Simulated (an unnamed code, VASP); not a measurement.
# One calculation of PbI2, two programs

```xyz
3
Lattice="4.5550 0.0000 0.0000 -2.2775 3.9447 0.0000 0.0000 0.0000 6.9770" Properties=species:S:1:pos:R:3 pbc="T T T"
Pb    0.0000    0.0000    0.0000
I     0.0000    2.6048    1.8489
I     2.2775    1.3149    5.1281
```

Alike in both runs: task single point; functional PBE; k mesh 4 × 4 × 3; no spin polarisation.

```csv
,VASP,unnamed code
version,VASP 6.6.1,unnamed code
potentials or method,"VASP PAW PBE potentials, release 64 (Pb_d, I), cutoff 500 eV","plane waves, PAW"
occupations,"gaussian, width 0.01 eV",fixed
valence electrons in the cell,28,48
```

|  | VASP | unnamed code | unnamed code less VASP |
| --- | --- | --- | --- |
| rms of the force components (eV/Å) | 0.087 | 0.087 | +0.0002 |

Atom by atom the forces differ by 0.000 eV/Å (rms over components). VASP's potentials hold 28 valence electrons a cell and the unnamed code's 48, so a difference there can come from the potentials and not from the codes.

Neither program's run includes spin-orbit coupling.
